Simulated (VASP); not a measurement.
# Si24H11NF4 in VASP: single point with PBE+D3(BJ)

Aim: the single point of Si24H11NF4 with PBE+D3(BJ).

All numbers are computed with VASP 6.6.1; they aren't measurements. Logs are shortened: lines on timing, memory, paths and dates and some standing lists are left out, and cuts for length are marked.

### Step 1. The cell of the first run

The cell holds a slab with vacuum, 40 atoms: a = 7.667 Å, b = 7.667 Å, c = 27.505 Å, α = 90.00°, β = 90.00°, γ = 90.00°.

### Step 2. Single point, PBE+D3(BJ)

INCAR

```
PREC     = Accurate       # precision mode
ENCUT    = 520            # plane-wave cutoff, eV
EDIFF    = 1E-6           # SCF threshold, eV
ISMEAR   = 0              # smearing method
SIGMA    = 0.05           # smearing width, eV
LREAL    = Auto         
LASPH    = True           # aspherical terms in the spheres
NELM     = 120            # most SCF steps
ALGO     = Normal         # electronic algorithm
ISIF     = 2              # what is computed and relaxed
LWAVE    = False          # write WAVECAR
LCHARG   = True           # write CHGCAR
LDIPOL   = True         
IDIPOL   = 3            
DIPOL    = 0.5 0.5 0.451
GGA      = PE             # functional
IVDW     = 12             # dispersion correction
LELF     = True           # ELF
LVHAR    = True         
LVACPOTAV= True         
NBANDS   = 96             # bands
GGA_COMPAT= False        
NELMDL   = -8
```

KPOINTS

```
Automatic mesh
0
Gamma
  2 2 1
```

POSCAR

```
Si24H11NF4
1.0
    7.6671877214      0.0000000000      0.0000000000
    0.0000000000      7.6671877214      0.0000000000
    0.0000000000      0.0000000000     27.5054849256
Si H F N
24 11 4 1
Direct
    0.5000000000      0.2500000000      0.3210772110
    0.5000000000      0.7500000000      0.3210772110
    0.0000000000      0.2500000000      0.3210772110
    0.0000000000      0.7500000000      0.3210772110
    0.5000000000      0.5000000000      0.3703539321
    0.5000000000      0.0000000000      0.3703539321
    0.0000000000      0.5000000000      0.3703539321
    0.0000000000      0.0000000000      0.3703539321
    0.7500000000      0.5000000000      0.4196306531
    0.7500000000      0.0000000000      0.4196306531
    0.2500000000      0.5000000000      0.4196306531
    0.2500000000      0.0000000000      0.4196306531
    0.7500330087      0.7501683982      0.4674858982
    0.7499951198      0.2499786485      0.4662594196
    0.2500372522      0.7503220907      0.4712774811
    0.2500293820      0.2498942098      0.4702136081
   -0.0068799604      0.7503778188      0.5196113600
   -0.0069086979      0.2480977776      0.5174787795
    0.5069519144      0.7504002254      0.5196081253
    0.5069475913      0.2480929565      0.5174965124
    0.9087264538      0.0017396973      0.5627171955
    0.9089452020      0.4965566679      0.5612201360
    0.5913369631      0.0017042295      0.5627433600
    0.5910084185      0.4965985343      0.5612385206
    0.3509802810      0.2500221635      0.2871338847
    0.3512527011      0.7500149969      0.2870353332
    0.8499857510      0.2501249761      0.2875085650
    0.8501104322      0.7500368673      0.2874581197
    0.6497983933      0.2501237330      0.2874336465
    0.6499305880      0.7500365104      0.2874725140
    0.1487947003      0.2500257552      0.2870565520
    0.1487889141      0.7500156261      0.2870496220
    0.8569077508     -0.2981164240      0.6546295641
    0.7509773248     -0.1139416776      0.6629001894
    0.6423373540     -0.2967644968      0.6550525325
    0.9963344834      0.0212452456      0.6164359808
    0.9856055456      0.4852453308      0.6166054457
    0.5036615801      0.0214440979      0.6164406326
    0.5142165653      0.4850516387      0.6165980646
    0.7497724150     -0.2286393457      0.6441047250
```

Potentials or basis: VASP PAW PBE potentials, release 64 (Si, H, F, N).

Launch:

```sh
$ cat potpaw_PBE.64/Si/POTCAR potpaw_PBE.64/H/POTCAR potpaw_PBE.64/F/POTCAR potpaw_PBE.64/N/POTCAR > POTCAR
$ mpirun -np 1 vasp_std > vasp.out
```

OUTCAR:

```text
PREC = Accurate
   ENCUT = 520
   EDIFF = 1E-6
   ISMEAR = 0
   LREAL = Auto
   LASPH = True
   NELM = 120
   ISIF = 2
   GGA = PE
   IVDW = 12
   NELMDL = -8
 IVDW          = 12

 ion  position               nearest neighbor table
   1  0.500  0.250  0.321-  29 1.47  25 1.48   5 2.35   6 2.35
   2  0.500  0.750  0.321-  30 1.48  26 1.48   5 2.35   6 2.35
   3  0.000  0.250  0.321-  27 1.47  31 1.48   7 2.35   8 2.35
   4  0.000  0.750  0.321-  28 1.48  32 1.48   7 2.35   8 2.35
   5  0.500  0.500  0.370-   9 2.35  11 2.35   1 2.35   2 2.35
   6  0.500  0.000  0.370-  10 2.35  12 2.35   1 2.35   2 2.35
[... 16 lines left out ...]
  23  0.591  0.002  0.563-  38 1.63  20 2.35  19 2.35  21 2.43
  24  0.591  0.497  0.561-  39 1.63  20 2.34  19 2.35  22 2.44
  25  0.351  0.250  0.287-   1 1.48
  26  0.351  0.750  0.287-   2 1.48
  27  0.850  0.250  0.288-   3 1.47
  28  0.850  0.750  0.287-   4 1.48
  29  0.650  0.250  0.287-   1 1.47
  30  0.650  0.750  0.287-   2 1.48
  31  0.149  0.250  0.287-   3 1.48
  32  0.149  0.750  0.287-   4 1.48
  33  0.857  0.702  0.655-  40 1.02
  34  0.751  0.886  0.663-  40 1.02
  35  0.642  0.703  0.655-  40 1.02
  36  0.996  0.021  0.616-  21 1.63
  37  0.986  0.485  0.617-  22 1.64
  38  0.504  0.021  0.616-  23 1.63
  39  0.514  0.485  0.617-  24 1.63
  40  0.750  0.771  0.644-  34 1.02  35 1.02  33 1.02

  LATTYP: Found a simple tetragonal cell.
 ALAT       =     7.6671877214
 C/A-ratio  =     3.5874281321

  Lattice vectors:

 A1 = (   7.6671877214,   0.0000000000,   0.0000000000)
 A2 = (   0.0000000000,   7.6671877214,   0.0000000000)
 A3 = (   0.0000000000,   0.0000000000,  27.5054849256)

Analysis of symmetry for initial positions (statically):
=====================================================================
 Subroutine PRICEL returns:
 Original cell was already a primitive cell.

 Routine SETGRP: Setting up the symmetry group for a
 simple tetragonal supercell.

 Subroutine GETGRP returns: Found  1 space group operations
 (whereof  1 operations were pure point group operations)
 out of a pool of 16 trial point group operations.

The static configuration has the point symmetry C_1 .

Analysis of symmetry for dynamics (positions and initial velocities):
=====================================================================
 Subroutine PRICEL returns:
 Original cell was already a primitive cell.

 Routine SETGRP: Setting up the symmetry group for a
 simple tetragonal supercell.

 Subroutine GETGRP returns: Found  1 space group operations
 (whereof  1 operations were pure point group operations)
 out of a pool of 16 trial point group operations.

The dynamic configuration has the point symmetry C_1 .

 Subroutine INISYM returns: Found  1 space group operations
 (whereof  1 operations are pure point group operations),
 and found     1 'primitive' translations

----------------------------------------------------------------------------------------

                                     Primitive cell

  volume of cell :    1616.9310

  direct lattice vectors                    reciprocal lattice vectors
     7.667187721  0.000000000  0.000000000     0.130425918  0.000000000  0.000000000
     0.000000000  7.667187721  0.000000000     0.000000000  0.130425918  0.000000000
     0.000000000  0.000000000 27.505484926     0.000000000  0.000000000  0.036356385

  length of vectors
     7.667187721  7.667187721 27.505484926     0.130425918  0.130425918  0.036356385

  position of ions in fractional coordinates (direct lattice)
     0.500000000  0.250000000  0.321077211
     0.500000000  0.750000000  0.321077211
     0.000000000  0.250000000  0.321077211
     0.000000000  0.750000000  0.321077211
     0.500000000  0.500000000  0.370353932
     0.500000000  0.000000000  0.370353932
[... 32 lines left out ...]
     0.514216565  0.485051639  0.616598065
     0.749772415  0.771360654  0.644104725

  ion indices of the primitive-cell ions
   primitive index   ion index
                 1           1
                 2           2
                 3           3
                 4           4
                 5           5
                 6           6
[... 32 lines left out ...]
                39          39
                40          40

----------------------------------------------------------------------------------------

 KPOINTS: Automatic mesh

Automatic generation of k-mesh.
 Grid dimensions read from file:
 generate k-points for:    2    2    1

 Generating k-lattice:

  Cartesian coordinates                     Fractional coordinates (reciprocal lattice)
     0.065212959  0.000000000  0.000000000     0.500000000  0.000000000  0.000000000
     0.000000000  0.065212959  0.000000000     0.000000000  0.500000000  0.000000000
     0.000000000  0.000000000  0.036356385     0.000000000  0.000000000  1.000000000

  Length of vectors
     0.065212959  0.065212959  0.036356385

  Shift w.r.t. Gamma in fractional coordinates (k-lattice)
     0.000000000  0.000000000  0.000000000

 Subroutine IBZKPT returns following result:
 ===========================================

 Found      4 irreducible k-points:

 Following reciprocal coordinates:
            Coordinates               Weight
  0.000000  0.000000  0.000000      1.000000
  0.500000  0.000000  0.000000      1.000000
  0.000000  0.500000  0.000000      1.000000
  0.500000  0.500000  0.000000      1.000000
   k-points           NKPTS =      4   k-points in BZ     NKDIM =      4   number of bands    NBANDS=     96
   number of dos      NEDOS =    301   number of ions     NIONS =     40
   total plane-waves  NPLWV = 756000
   dimension x,y,z NGX =    60 NGY =   60 NGZ =  210
   dimension x,y,z NGXF=   120 NGYF=  120 NGZF=  420
   ions per type =              24  11   4   1
   NGX,Y,Z   is equivalent  to a cutoff of  13.01, 13.01, 12.69 a.u.
   NGXF,Y,Z  is equivalent  to a cutoff of  26.02, 26.02, 25.39 a.u.
 SYSTEM =  unknown system
   PREC   = accura    normal or accurate (medium, high low for compatibility)
   ISTART =      0    job   : 0-new  1-cont  2-samecut
   ICHARG =      2    charge: 1-file 2-atom 10-const
   ISPIN  =      1    spin polarized calculation?
   LNONCOLLINEAR =      F non collinear calculations
   LSORBIT =      F    spin-orbit coupling
   LASPH  =      T    aspherical Exc in radial PAW
   ENCUT  =  520.0 eV  38.22 Ry    6.18 a.u.  14.26 14.26 51.14*2*pi/ulx,y,z
   NELM   =    120;   NELMIN=  2; NELMDL= -8     # of ELM steps
   EDIFF  = 0.1E-05   stopping-criterion for ELM
   LREAL  =      T    real-space projection
   EDIFFG = 0.1E-04   stopping-criterion for IOM
   NSW    =      0    number of steps for IOM
   IBRION =     -1    ionic relax: 0-MD 1-quasi-New 2-CG
   NFREE  =      0    steps in history (QN), initial steepest desc. (CG)
   ISIF   =      2    stress and relaxation
   ISYM   =      2    0-nonsym 1-usesym 2-fastsym
   POTIM  = 0.5000    time-step for ionic-motion
   TEBEG  =    0.0;   TEEND  =   0.0 temperature during run
   PSTRESS=    0.0 pullay stress
   NELECT =     140.0000    total number of electrons
   NUPDOWN=      -1.0000    fix difference up-down
   EMIN   =  10.00;   EMAX   =-10.00  energy-range for DOS
   EFERMI =   0.00;   METHOD = LEGACY
   ISMEAR =     0;   SIGMA  =   0.05  broadening in eV -4-tet -1-fermi 0-gaus
   EFERMI_NEDOS =   21; number of points for ismear=-14 and -15
   IALGO  =     38    algorithm
   IMIX   =      4    mixing-type and parameters
     AMIX     =   0.40;   BMIX     =  1.00
     AMIX_MAG =   1.60;   BMIX_MAG =  1.00
  volume/ion in A,a.u.               =      40.42       272.79
  Fermi-wavevector in a.u.,A,eV,Ry     =   0.724248  1.368629  7.136725  0.524534
  Thomas-Fermi vector in A             =   1.814669
   LORBIT       =      0    0 simple, 1 ext, 2 COOP (PROOUT), +10 PAW based schemes
   GGA     = PE    functional components
   LHFCALC =     F    Hartree Fock is set to
   AEXX    =    0.0000 exact exchange contribution
   IVDW    =    12    specifies the selected vdW correction
   LEPSILON=     F    determine dielectric tensor
   LRPA    =     F    only Hartree local field effects (RPA)
 non-spin polarized calculation
 Gauss-broadening in eV      SIGMA  =   0.05
  energy-cutoff  :      520.00
  volume of cell :     1616.93
 maximum number of plane-waves:     43608
 NGX is ok and might be reduce to    60

 dipolmoment           0.000000      0.000000     -0.024696 electrons x Angstroem

 number of electron     139.9999982 magnetization

 dipolmoment           0.000000      0.000000      0.156386 electrons x Angstroem

 Free energy of the ion-electron system (eV)
  ---------------------------------------------------
  ext. energy  EPLUGINS =         0.00000000
  ---------------------------------------------------
  free energy    TOTEN  =      -195.03607226 eV

  energy without entropy =     -195.03607226  energy(sigma->0) =     -195.03607226

 E-fermi :  -1.4531     XC(G=0):  -3.8203

 val. band max:       -1.7190940505   @ k =   0.5000   0.0000   0.0000
 cond. band min:      -0.7011098706   @ k =   0.0000   0.0000   0.0000
 fundamental gap:      1.0179841799
 Fermi energy:        -1.4531067097

 k-point     1 :       0.0000    0.0000    0.0000
  band No.  band energies     occupation
      1     -26.2470      2.00000
      2     -26.2220      2.00000
      3     -26.1530      2.00000
      4     -26.1326      2.00000
      5     -18.0636      2.00000
      6     -13.1302      2.00000
[... 74 lines left out ...]
     81       0.8971      0.00000
     82       0.9409      0.00000

 k-point     2 :       0.5000    0.0000    0.0000
  band No.  band energies     occupation
      1     -26.2450      2.00000
      2     -26.2240      2.00000
      3     -26.1501      2.00000
      4     -26.1357      2.00000
      5     -18.0636      2.00000
      6     -12.8012      2.00000
[... 74 lines left out ...]
     81       1.1105      0.00000
     82       1.1336      0.00000

 k-point     3 :       0.0000    0.5000    0.0000
  band No.  band energies     occupation
      1     -26.2464      2.00000
      2     -26.2215      2.00000
      3     -26.1537      2.00000
      4     -26.1331      2.00000
      5     -18.0635      2.00000
      6     -12.6113      2.00000
[... 74 lines left out ...]
     81       1.2948      0.00000
     82       1.3111      0.00000

 k-point     4 :       0.5000    0.5000    0.0000
  band No.  band energies     occupation
      1     -26.2444      2.00000
      2     -26.2235      2.00000
      3     -26.1507      2.00000
      4     -26.1362      2.00000
      5     -18.0635      2.00000
      6     -12.2767      2.00000
[... 74 lines left out ...]
     81       1.6274      0.00000
     82       1.7039      0.00000
 [bands above 82 left out]

------------------------ aborting loop because EDIFF is reached ----------------------------------------

 Edisp (eV)   -6.51609

 E8    (eV) :    -2.6673

  FORCE on cell =-STRESS in cart. coord.  units (eV):
  Direction    XX          YY          ZZ          XY          YZ          ZX
  --------------------------------------------------------------------------------------
  -------------------------------------------------------------------------------------
  Total      12.08278     3.03658    -0.69854     0.00012    -0.04037     0.00108
  in kB      11.97253     3.00888    -0.69217     0.00012    -0.04000     0.00107
  external pressure =        4.76 kB  Pullay stress =        0.00 kB

 VOLUME and BASIS-vectors are now :
 -----------------------------------------------------------------------------
  energy-cutoff  :      520.00
  volume of cell :     1616.93
      direct lattice vectors                 reciprocal lattice vectors
     7.667187721  0.000000000  0.000000000     0.130425918  0.000000000  0.000000000
     0.000000000  7.667187721  0.000000000     0.000000000  0.130425918  0.000000000
     0.000000000  0.000000000 27.505484926     0.000000000  0.000000000  0.036356385

 POSITION                                       TOTAL-FORCE (eV/Angst)
 -----------------------------------------------------------------------------------
      3.83359      1.91680      8.83138        -0.067048     -0.001576      0.171683
      3.83359      5.75039      8.83138        -0.072463      0.001994      0.152173
      0.00000      1.91680      8.83138         0.062951     -0.001566      0.171454
      0.00000      5.75039      8.83138         0.073511      0.002029      0.152173
      3.83359      3.83359     10.18676         0.046656      0.041652     -0.127489
      3.83359      0.00000     10.18676         0.044960     -0.041647     -0.129160
[... 32 lines left out ...]
      3.94259      3.71898     16.95983        -0.062678     -0.006731      0.178911
      5.74865      5.91417     17.71641         0.004807     -0.004422      0.067348
 -----------------------------------------------------------------------------------
    total drift:                               -0.001353      0.006098      0.026120

  FREE ENERGIE OF THE ION-ELECTRON SYSTEM (eV)
  ---------------------------------------------------
  free  energy   TOTEN  =      -201.5521600103 eV

  energy  without entropy=     -201.5521600103  energy(sigma->0) =     -201.55216001

 vacuum level on the upper side and lower side of the slab         3.696         3.215
```

Run time: 52 min. Hardware: 1 thread of Intel Xeon 8259CL, shared host; peak memory 1.6 GiB.

Results:

- Free energy: -201.5522 eV
- Largest force: 0.494 eV/Å
- Band gap on the k mesh: 1.02 eV (least direct gap 1.19 eV)
- Dispersion energy per atom: -0.163 eV

Forces on the atoms (eV/Å):
```
Si  -0.067 -0.002  0.172
Si  -0.072  0.002  0.152
Si   0.063 -0.002  0.171
Si   0.074  0.002  0.152
Si   0.047  0.042 -0.127
Si   0.045 -0.042 -0.129
Si  -0.045  0.042 -0.128
Si  -0.043 -0.042 -0.129
Si   0.000  0.091 -0.467
Si   0.000 -0.080 -0.487
Si   0.000  0.066  0.415
Si   0.000 -0.051  0.385
Si   0.000  0.003 -0.005
Si  -0.001 -0.001 -0.004
Si   0.000 -0.002  0.000
Si   0.001 -0.001  0.001
Si  -0.007 -0.003 -0.003
Si  -0.002 -0.004 -0.001
Si   0.007 -0.003  0.000
Si   0.003 -0.004 -0.003
Si  -0.083 -0.025 -0.179
Si  -0.071  0.007 -0.191
Si   0.082 -0.024 -0.178
Si   0.069  0.005 -0.191
H    0.008  0.000  0.008
H    0.007 -0.001  0.007
H    0.006  0.000  0.010
H    0.006 -0.001  0.009
H   -0.006  0.000  0.009
H   -0.006 -0.001  0.010
H   -0.007  0.000  0.007
H   -0.007 -0.001  0.007
H    0.003  0.007 -0.013
H    0.000 -0.005 -0.028
H   -0.008  0.003 -0.019
F    0.073  0.022  0.170
F    0.065 -0.009  0.180
F   -0.073  0.023  0.171
F   -0.063 -0.007  0.179
N    0.005 -0.004  0.067
```

Levels at points of the mesh, in eV from the valence-band top:
| k point | band 66 | band 67 | band 68 | band 69 | band 70 | band 71 | band 72 | band 73 | band 74 | band 75 |
| --- | --- | --- | --- | --- | --- | --- | --- | --- | --- | --- |
| (0.00, 0.00, 0.00) | -0.72 | -0.67 | -0.47 | -0.39 | -0.17 | 1.02 | 1.36 | 1.38 | 1.64 | 1.85 |
| (0.50, 0.00, 0.00) | -1.07 | -0.88 | -0.76 | -0.25 | 0.00 | 1.26 | 1.96 | 1.98 | 2.06 | 2.11 |
| (0.00, 0.50, 0.00) | -1.02 | -0.88 | -0.83 | -0.49 | -0.47 | 1.82 | 1.92 | 2.01 | 2.04 | 2.39 |
| (0.50, 0.50, 0.00) | -1.23 | -1.21 | -1.20 | -0.87 | -0.70 | 2.11 | 2.18 | 2.19 | 2.21 | 2.72 |
